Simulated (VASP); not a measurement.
# ZnCd2Te3 (Cmmm) in VASP: further runs

The runs below take ZnCd2Te3 through single point, with PBEsol, r2SCAN+rVV10.

All numbers are computed with VASP 6.6.1; they aren't measurements. Logs are shortened: lines on timing, memory, paths and dates and some standing lists are left out, and cuts for length are marked.

### 1 The cell of the first run

Symmetry: Cmmm, No. 65, orthorhombic system. Conventional cell: a = 5.580 Å, b = 16.472 Å, c = 4.020 Å, α = 90.00°, β = 90.00°, γ = 90.00°. Within 4.5 Å of Zn (site symmetry mmm) lie 8 Te at 3.44 to 3.62 Å and 2 Zn at 4.02 Å. Within 3.7 Å of Cd (site symmetry 2/m) lie 2 Cd at 2.79 Å and 4 Te at 3.05 Å. Te (site symmetry m2m) has 4 Cd at 3.05 Å and 4 Te at 3.06 to 4.02 Å and 2 Zn at 3.62 Å within 4.1 Å. Te (site symmetry mmm) has 6 Te at 3.06 to 4.02 Å and 4 Zn at 3.44 Å within 4.1 Å.

### 2 Single point, PBEsol

INCAR reads:

```
PREC = Accurate ; ENCUT = 520
EDIFF = 1E-6 ; ISMEAR = -1
SIGMA = 0.03 ; LREAL = False
LASPH = True ; NELM = 100
ALGO = Normal ; ISIF = 2
LWAVE = False ; LCHARG = True
GGA = PS ; LELF = True
LVHAR = True ; NBANDS = 36
```

KPOINTS reads:

```
regular mesh
0
Gamma
  4 4 4
```

POSCAR reads:

```
ZnCd2Te3
1.0
    2.7898447375     -8.2361098210      0.0000000000
    2.7898447375      8.2361098210      0.0000000000
    0.0000000000      0.0000000000      4.0203712062
Zn Cd Te
1 2 3
Direct
    0.5000000000      0.5000000000      0.0000000000
    0.0000000000      0.5000000000      0.5000000000
    0.5000000000      0.0000000000      0.5000000000
    0.1397689735      0.8602310265      0.0000000000
    0.8602310265      0.1397689735      0.0000000000
    0.0000000000      0.0000000000      0.5000000000
```

Potentials or basis: VASP PAW PBE potentials, release 64 (Zn, Cd, Te).

Launch:

```sh
> cat potpaw_PBE.64/Zn/POTCAR potpaw_PBE.64/Cd/POTCAR potpaw_PBE.64/Te/POTCAR > POTCAR
> mpirun -np 1 vasp_std > vasp.out
```

OUTCAR:

```text
PREC = Accurate
   ENCUT = 520
   EDIFF = 1E-6
   ISMEAR = -1
   LREAL = False
   LASPH = True
   NELM = 100
   ISIF = 2
   GGA = PS

 ion  position               nearest neighbor table
   1  0.500  0.500  0.000-
   2  0.000  0.500  0.500-   3 2.79   3 2.79   5 3.05   4 3.05   5 3.05   4 3.05
   3  0.500  0.000  0.500-   2 2.79   2 2.79   5 3.05   4 3.05   5 3.05   4 3.05
   4  0.140  0.860  0.000-   2 3.05   3 3.05   2 3.05   3 3.05   6 3.06   6 3.06
   5  0.860  0.140  0.000-   2 3.05   3 3.05   2 3.05   3 3.05   6 3.06   6 3.06
   6  0.000  0.000  0.500-   4 3.06   5 3.06   4 3.06   5 3.06

  LATTYP: Found a base centered orthorhombic cell.
 ALAT       =     5.5796894750
 B/A-ratio  =     2.9521749760
 C/A-ratio  =     0.7205367295

  Lattice vectors:

 A1 = (   2.7898447375,  -8.2361098210,   0.0000000000)
 A2 = (   2.7898447375,   8.2361098210,   0.0000000000)
 A3 = (   0.0000000000,   0.0000000000,   4.0203712062)

Analysis of symmetry for initial positions (statically):
=====================================================================
 Subroutine PRICEL returns:
 Original cell was already a primitive cell.

 Routine SETGRP: Setting up the symmetry group for a
 base centered orthorhombic supercell.

 Subroutine GETGRP returns: Found  8 space group operations
 (whereof  8 operations were pure point group operations)
 out of a pool of  8 trial point group operations.

The static configuration has the point symmetry D_2h.

Analysis of symmetry for dynamics (positions and initial velocities):
=====================================================================
 Subroutine PRICEL returns:
 Original cell was already a primitive cell.

 Routine SETGRP: Setting up the symmetry group for a
 base centered orthorhombic supercell.

 Subroutine GETGRP returns: Found  8 space group operations
 (whereof  8 operations were pure point group operations)
 out of a pool of  8 trial point group operations.

The dynamic configuration has the point symmetry D_2h.

 Subroutine INISYM returns: Found  8 space group operations
 (whereof  8 operations are pure point group operations),
 and found     1 'primitive' translations

----------------------------------------------------------------------------------------

                                     Primitive cell

  volume of cell :     184.7559

  direct lattice vectors                    reciprocal lattice vectors
     2.789844738 -8.236109821  0.000000000     0.179221443 -0.060708273  0.000000000
     2.789844738  8.236109821  0.000000000     0.179221443  0.060708273  0.000000000
     0.000000000  0.000000000  4.020371206     0.000000000  0.000000000  0.248733251

  length of vectors
     8.695788558  8.695788558  4.020371206     0.189224259  0.189224259  0.248733251

  position of ions in fractional coordinates (direct lattice)
     0.500000000  0.500000000  0.000000000
     0.000000000  0.500000000  0.500000000
     0.500000000  0.000000000  0.500000000
     0.139768973  0.860231027  0.000000000
     0.860231027  0.139768973  0.000000000
     0.000000000  0.000000000  0.500000000

  ion indices of the primitive-cell ions
   primitive index   ion index
                 1           1
                 2           2
                 3           3
                 4           4
                 5           5
                 6           6

----------------------------------------------------------------------------------------

 KPOINTS: regular mesh

Automatic generation of k-mesh.
 Grid dimensions read from file:
 generate k-points for:    4    4    4

 Generating k-lattice:

  Cartesian coordinates                     Fractional coordinates (reciprocal lattice)
     0.044805361 -0.015177068  0.000000000     0.250000000  0.000000000  0.000000000
     0.044805361  0.015177068  0.000000000     0.000000000  0.250000000  0.000000000
     0.000000000  0.000000000  0.062183313     0.000000000  0.000000000  0.250000000

  Length of vectors
     0.047306065  0.047306065  0.062183313

  Shift w.r.t. Gamma in fractional coordinates (k-lattice)
     0.000000000  0.000000000  0.000000000

 Subroutine IBZKPT returns following result:
 ===========================================

 Found     21 irreducible k-points:

 Following reciprocal coordinates:
            Coordinates               Weight
  0.000000  0.000000  0.000000      1.000000
  0.250000  0.000000  0.000000      4.000000
  0.500000  0.000000  0.000000      2.000000
  0.250000  0.250000  0.000000      2.000000
  0.500000  0.250000  0.000000      4.000000
 -0.250000  0.250000  0.000000      2.000000
[... 13 lines left out ...]
 -0.250000  0.250000  0.500000      2.000000
  0.500000  0.500000  0.500000      1.000000
   k-points           NKPTS =     21   k-points in BZ     NKDIM =     21   number of bands    NBANDS=     36
   number of dos      NEDOS =    301   number of ions     NIONS =      6
   total plane-waves  NPLWV = 147000
   dimension x,y,z NGX =    70 NGY =   70 NGZ =   30
   dimension x,y,z NGXF=   140 NGYF=  140 NGZF=   60
   ions per type =               1   2   3
   NGX,Y,Z   is equivalent  to a cutoff of  13.38, 13.38, 12.41 a.u.
   NGXF,Y,Z  is equivalent  to a cutoff of  26.77, 26.77, 24.81 a.u.
 SYSTEM =  unknown system
   PREC   = accura    normal or accurate (medium, high low for compatibility)
   ISTART =      0    job   : 0-new  1-cont  2-samecut
   ICHARG =      2    charge: 1-file 2-atom 10-const
   ISPIN  =      1    spin polarized calculation?
   LNONCOLLINEAR =      F non collinear calculations
   LSORBIT =      F    spin-orbit coupling
   LASPH  =      T    aspherical Exc in radial PAW
   ENCUT  =  520.0 eV  38.22 Ry    6.18 a.u.  16.17 16.17  7.48*2*pi/ulx,y,z
   NELM   =    100;   NELMIN=  2; NELMDL= -5     # of ELM steps
   EDIFF  = 0.1E-05   stopping-criterion for ELM
   LREAL  =      F    real-space projection
   EDIFFG = 0.1E-04   stopping-criterion for IOM
   NSW    =      0    number of steps for IOM
   IBRION =     -1    ionic relax: 0-MD 1-quasi-New 2-CG
   NFREE  =      0    steps in history (QN), initial steepest desc. (CG)
   ISIF   =      2    stress and relaxation
   ISYM   =      2    0-nonsym 1-usesym 2-fastsym
   POTIM  = 0.5000    time-step for ionic-motion
   TEBEG  =    0.0;   TEEND  =   0.0 temperature during run
   PSTRESS=    0.0 pullay stress
   NELECT =      54.0000    total number of electrons
   NUPDOWN=      -1.0000    fix difference up-down
   EMIN   =  10.00;   EMAX   =-10.00  energy-range for DOS
   EFERMI =   0.00;   METHOD = LEGACY
   ISMEAR =    -1;   SIGMA  =   0.03  broadening in eV -4-tet -1-fermi 0-gaus
   EFERMI_NEDOS =   21; number of points for ismear=-14 and -15
   IALGO  =     38    algorithm
   IMIX   =      4    mixing-type and parameters
     AMIX     =   0.40;   BMIX     =  1.00
     AMIX_MAG =   1.60;   BMIX_MAG =  1.00
  volume/ion in A,a.u.               =      30.79       207.80
  Fermi-wavevector in a.u.,A,eV,Ry     =   1.086442  2.053078 16.059729  1.180357
  Thomas-Fermi vector in A             =   2.222579
   LORBIT       =      0    0 simple, 1 ext, 2 COOP (PROOUT), +10 PAW based schemes
   GGA     = PS    functional components
   LHFCALC =     F    Hartree Fock is set to
   AEXX    =    0.0000 exact exchange contribution
   IVDW    =     0    specifies the selected vdW correction
   LEPSILON=     F    determine dielectric tensor
   LRPA    =     F    only Hartree local field effects (RPA)
 non-spin polarized calculation
  energy-cutoff  :      520.00
  volume of cell :      184.76
 maximum number of plane-waves:      5004
 NGX is ok and might be reduce to    70

 number of electron      54.0000023 magnetization

 Free energy of the ion-electron system (eV)
  ---------------------------------------------------
  ext. energy  EPLUGINS =         0.00000000
  ---------------------------------------------------
  free energy    TOTEN  =       -13.11442173 eV

  energy without entropy =      -13.10799765  energy(sigma->0) =      -13.11120969

 E-fermi :   3.4037     XC(G=0):  -9.2438

 val. band max:        3.3823843986   @ k =   0.2500   0.0000   0.5000
 cond. band min:       3.5375919784   @ k =   0.2500   0.0000   0.0000
 fundamental gap:      0.1552075798
 Fermi energy:         3.4037385542

 k-point     1 :       0.0000    0.0000    0.0000
  band No.  band energies     occupation
      1      -9.5935      2.00000
      2      -8.1927      2.00000
      3      -7.0484      2.00000
      4      -6.3707      2.00000
      5      -5.8448      2.00000
      6      -5.6125      2.00000
[... 28 lines left out ...]
     35       8.9764      0.00000
     36       9.2019      0.00000

 k-point     2 :       0.2500    0.0000    0.0000
  band No.  band energies     occupation
      1      -9.5364      2.00000
      2      -8.3049      2.00000
      3      -6.8757      2.00000
      4      -6.1379      2.00000
      5      -5.7309      2.00000
      6      -5.5249      2.00000
[... 28 lines left out ...]
     35       8.7955      0.00000
     36       8.7980      0.00000

 k-point     3 :       0.5000    0.0000    0.0000
  band No.  band energies     occupation
      1      -9.4731      2.00000
      2      -8.4071      2.00000
      3      -6.7148      2.00000
      4      -5.5570      2.00000
      5      -5.5561      2.00000
      6      -5.4565      2.00000
[... 28 lines left out ...]
     35       8.3523      0.00000
     36       9.2079      0.00000
[... 625 lines left out ...]
 k-point    20 :      -0.2500    0.2500    0.5000
  band No.  band energies     occupation
      1      -8.0875      2.00000
      2      -7.8054      2.00000
      3      -7.7228      2.00000
      4      -6.3956      2.00000
      5      -5.8973      2.00000
      6      -5.7424      2.00000
[... 28 lines left out ...]
     35       7.2316      0.00000
     36       7.8431      0.00000

 k-point    21 :       0.5000    0.5000    0.5000
  band No.  band energies     occupation
      1      -8.1353      2.00000
      2      -7.7312      2.00000
      3      -7.7122      2.00000
      4      -6.3975      2.00000
      5      -5.9174      2.00000
      6      -5.7639      2.00000
[... 28 lines left out ...]
     35       6.8488      0.00000
     36       8.8048      0.00000

------------------------ aborting loop because EDIFF is reached ----------------------------------------

  FORCE on cell =-STRESS in cart. coord.  units (eV):
  Direction    XX          YY          ZZ          XY          YZ          ZX
  --------------------------------------------------------------------------------------
  -------------------------------------------------------------------------------------
  Total        0.1900600      0.1431634      0.1348236      0.0000000      0.0000000      0.0000000
  in kB        1.6481738      1.2414931      1.1691710      0.0000000      0.0000000      0.0000000
  external PRESSURE =       1.3529460 kB  Pullay stress =       0.0000000 kB

 VOLUME and BASIS-vectors are now :
 -----------------------------------------------------------------------------
  energy-cutoff  :      520.00
  volume of cell :      184.76
      direct lattice vectors                 reciprocal lattice vectors
     2.789844738 -8.236109821  0.000000000     0.179221443 -0.060708273  0.000000000
     2.789844738  8.236109821  0.000000000     0.179221443  0.060708273  0.000000000
     0.000000000  0.000000000  4.020371206     0.000000000  0.000000000  0.248733251

 POSITION                                       TOTAL-FORCE (eV/Angst)
 -----------------------------------------------------------------------------------
      2.78984      0.00000      0.00000        -0.000000     -0.000000     -0.000000
      1.39492      4.11805      2.01019         0.000000     -0.000000     -0.000000
      1.39492     -4.11805      2.01019         0.000000     -0.000000     -0.000000
      2.78984      5.93380      0.00000         0.000000      0.021179      0.000000
      2.78984     -5.93380      0.00000         0.000000     -0.021179     -0.000000
      0.00000      0.00000      2.01019         0.000000      0.000000     -0.000000
 -----------------------------------------------------------------------------------
    total drift:                                0.000000      0.000000      0.000000

  FREE ENERGIE OF THE ION-ELECTRON SYSTEM (eV)
  ---------------------------------------------------
  free  energy   TOTEN  =       -13.1144217265 eV

  energy  without entropy=      -13.1079976479  energy(sigma->0) =      -13.11120969
```

Wall time 3.8 min (1 thread of Intel Xeon Platinum 8259CL at 2.50GHz (Skylake/Cascade Lake), shared host); peak memory 0.45 GiB.

What came out:

- Free energy: -13.1144 eV
- Pressure: 0.1 GPa
- Largest force: 0.021 eV/Å
- Band gap on the k mesh: zero (bands 27 and 28 overlap by 1.28 eV)

Forces in eV/Å, atoms in the order of the input:
```
Zn   0.000  0.000  0.000
Cd   0.000  0.000  0.000
Cd   0.000  0.000  0.000
Te   0.000  0.021  0.000
Te   0.000 -0.021  0.000
Te   0.000  0.000  0.000
```

Levels at points of the mesh, in eV from the Fermi level:
| k point | band 23 | band 24 | band 25 | band 26 | band 27 | band 28 | band 29 | band 30 | band 31 | band 32 |
| --- | --- | --- | --- | --- | --- | --- | --- | --- | --- | --- |
| (0.00, 0.00, 0.00) | -2.82 | -2.18 | -0.73 | -0.73 | -0.33 | 0.25 | 0.87 | 1.21 | 2.68 | 3.50 |
| (0.50, 0.00, 0.00) | -2.32 | -2.20 | -1.15 | -0.06 | 0.85 | 1.13 | 1.27 | 2.59 | 3.17 | 3.45 |
| (0.50, 0.50, 0.00) | -2.27 | -1.68 | -1.64 | -1.59 | -1.50 | 0.36 | 1.31 | 1.97 | 3.29 | 3.46 |
| (0.00, 0.00, 0.50) | -1.57 | -1.57 | -1.48 | -1.13 | -0.64 | 0.50 | 0.67 | 1.03 | 1.34 | 2.05 |
| (0.50, 0.00, 0.50) | -2.73 | -2.29 | -2.27 | -2.17 | -0.61 | -0.09 | 0.82 | 1.27 | 3.78 | 4.44 |
| (0.50, 0.50, 0.50) | -2.76 | -2.51 | -1.49 | -1.15 | -0.53 | 0.76 | 1.26 | 1.80 | 2.27 | 2.30 |

Caveat: the k points lie up to 0.39 Å⁻¹ apart, too coarse for converged energies and pressures of a metal; the PAW data sets were made with another functional, which shifts forces and pressure a little; spin-orbit coupling is left out, which moves the levels of the heavy elements.

### 3 Single point, r2SCAN+rVV10

This run uses another cell than the first one, of 31.07 Å³/atom.

POSCAR reads:

```
ZnCd2Te3
1.0
    2.7381153303     -8.3569060862      0.0000000000
    2.7381153303      8.3569060862      0.0000000000
    0.0000000000      0.0000000000      4.0738570397
Zn Cd Te
1 2 3
Direct
    0.5000000000      0.5000000000      0.0000000000
    0.0000000000      0.5000000000      0.5000000000
    0.5000000000      0.0000000000      0.5000000000
    0.1423379914      0.8576620086      0.0000000000
    0.8576620086      0.1423379914      0.0000000000
    0.0000000000      0.0000000000      0.5000000000
```

INCAR.step1 reads:

```
SYSTEM = ZnCd2Te3
ALGO = Normal
EDIFF = 1E-4
ENCUT = 520
GGA = PE
ISMEAR = -1
LASPH = .True.
LCHARG = .False.
LREAL = .False.
LWAVE = .True.
NBANDS = 36
NELM = 80
PREC = Accurate
SIGMA = 0.03
```

INCAR.step2 reads:

```
SYSTEM = ZnCd2Te3
ALGO = Normal
BPARAM = 11.95
CPARAM = 0.0093
EDIFF = 1E-6
ENCUT = 520
ISIF = 2
ISMEAR = -1
ISTART = 1
IVDW_NL = 2
LASPH = .True.
LCHARG = .True.
LELF = .True.
LMIXTAU = .True.
LREAL = .False.
LUSE_VDW = .True.
LVHAR = .True.
LWAVE = .False.
METAGGA = R2SCAN
NBANDS = 36
NELM = 80
PREC = Accurate
SIGMA = 0.03
```

KPOINTS reads:

```
k-points
0
Gamma
  4 4 6
  0 0 0
```

Potentials or basis: VASP PAW PBE potentials, release 64 (Zn, Cd, Te).

Launch:

```sh
> cat potpaw_PBE.64/Zn/POTCAR potpaw_PBE.64/Cd/POTCAR potpaw_PBE.64/Te/POTCAR > POTCAR
> cp INCAR.step1 INCAR
> mpirun -np 1 vasp_std > vasp.out
> cp INCAR.step2 INCAR
> mpirun -np 1 vasp_std > vasp.out
```

It took 24 min on 1 thread of Intel Xeon Platinum 8259CL at 2.50GHz (Skylake/Cascade Lake), shared host; peak memory 1 GiB.

It converged, with:

| Quantity | Value |
| --- | --- |
| Free energy | -122.3750 eV |
| Pressure | 0.3 GPa |
| Largest force | 0.031 eV/Å |
| Band gap on the k mesh | zero (bands 27 and 28 overlap by 1.19 eV) |

Forces on the atoms (eV/Å):
```
Zn   0.000  0.000  0.000
Cd   0.000  0.000  0.000
Cd   0.000  0.000  0.000
Te   0.000  0.031  0.000
Te   0.000 -0.031  0.000
Te   0.000  0.000  0.000
```

Stress tensor (GPa, compression positive):
```
0.33 0.00 0.00
0.00 0.22 0.00
0.00 0.00 0.29
```

Levels at points of the mesh, in eV from the Fermi level:
```tsv
k point	band 24	band 25	band 26	band 27	band 28	band 29	band 30	band 31
(0.00, 0.00, 0.00)	-2.14	-0.90	-0.78	-0.25	0.04	1.05	1.33	3.27
(0.50, 0.00, 0.00)	-2.22	-1.24	-0.03	0.67	1.37	1.46	2.75	3.49
(0.50, 0.50, 0.00)	-1.85	-1.69	-1.55	-1.41	0.51	1.13	2.11	3.64
(0.00, 0.00, 0.50)	-1.57	-1.56	-1.16	-0.69	0.60	0.86	1.38	1.56
(0.50, 0.00, 0.50)	-2.38	-2.33	-2.29	-0.50	-0.20	0.76	1.26	4.04
(0.50, 0.50, 0.50)	-2.54	-1.60	-1.21	-0.44	0.86	1.70	1.76	2.43
```

Caveat: the PAW data sets were made with another functional, which shifts forces and pressure a little; spin-orbit coupling is left out, which moves the levels of the heavy elements.

The gap in the log of VASP goes by the Fermi energy; the results here count the filled bands.